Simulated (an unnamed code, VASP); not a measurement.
# One calculation of WS2, two programs

The input INCAR:

```
ALGO = Normal
EDIFF = 1E-7
ENCUT = 520
GGA = PE
ISIF = 2
ISMEAR = 0
LASPH = True
LCHARG = False
LREAL = False
LWAVE = False
NBANDS = 35
NELM = 60
PREC = Accurate
SIGMA = 0.1
```

File KPOINTS:

```
k-points
0
Gamma
  6 6 2
```

POSCAR

```
WS2
1.0
    3.1800000000      0.0000000000      0.0000000000
   -1.5900000000      2.7539607840      0.0000000000
    0.0000000000      0.0000000000     12.5000000000
W S
2 4
Direct
    0.3333333333      0.6666666667      0.2500000000
    0.6666666667      0.3333333333      0.7500000000
    0.3333333333      0.6666666667      0.6250000000
    0.6666666667      0.3333333333      0.1250000000
    0.3333333333      0.6666666667      0.8750000000
    0.6666666667      0.3333333333      0.3750000000
```

Input for the unnamed code:

```yaml
crystal:
  lattice:
    - [3.18, 0.0, 0.0]
    - [-1.59, 2.753960784, 0.0]
    - [0.0, 0.0, 12.5]
  atoms:
    - { symbol: W, position: [0.3333333333, 0.6666666667, 0.25] }
    - { symbol: W, position: [0.6666666667, 0.3333333333, 0.75] }
    - { symbol: S, position: [0.3333333333, 0.6666666667, 0.625] }
    - { symbol: S, position: [0.6666666667, 0.3333333333, 0.125] }
    - { symbol: S, position: [0.3333333333, 0.6666666667, 0.875] }
    - { symbol: S, position: [0.6666666667, 0.3333333333, 0.375] }
basis:
  ecutwfc: 420
kpoints:
  mp_grid: { grid: [6, 6, 2] }
hamiltonian:
  xc: pbe
  pseudopotentials: { kind: paw }
scf:
  occupations: { method: gaussian, width: 0.1 }
output:
  forces: true
  stress: true
  eigenvalues: true
```

Alike in both runs: task single point; functional PBE; k mesh 6 × 6 × 2; occupations gaussian, width 0.1 eV; no spin polarisation.

```csv
,VASP,unnamed code
version,VASP 6.6.1,unnamed code
potentials or method,"VASP PAW PBE potentials, release 64 (W_sv, S)","scalar-relativistic, plane waves, PAW"
plane-wave cutoff (eV),520,420
valence electrons in the cell,52,52
```

|  | VASP | unnamed code | unnamed code less VASP |
| --- | --- | --- | --- |
| gap on the k mesh at the Fermi level (eV) | 1.06 | 1.05 | -0.015 |
| least direct gap on the mesh (eV) | 1.74 | 1.74 | -0.003 |
| pressure (GPa) | 2.2 | 2.3 | +0.04 |
| traceless stress, the component that is largest in VASP (GPa) | 1.24 | 1.25 | +0.002 |
| rms of the force components (eV/Å) | 0.065 | 0.063 | -0.0013 |

Atom by atom the forces differ by 0.001 eV/Å (rms over components).

Spin-orbit coupling is off throughout.

How long it took:

|  | unnamed code | VASP |
| --- | --- | --- |
| wall time | 1.6 s | not given |
| run on | 2 threads | 1 core |
| processor | Intel Xeon at 2.7 GHz | Intel Xeon 8259CL |
| launch command | `dft run input.yaml --threads 2 --pin off --max-ram 5120MiB --backend cpu --events-out ev --progress --plain --runs-dir out` | `mpirun -np 1 vasp_std > vasp.out` |

Each run was timed once on a shared host, so it is rough. A time includes anything else that the run computed. The unnamed code was a development build. These times show the scale of the cost.
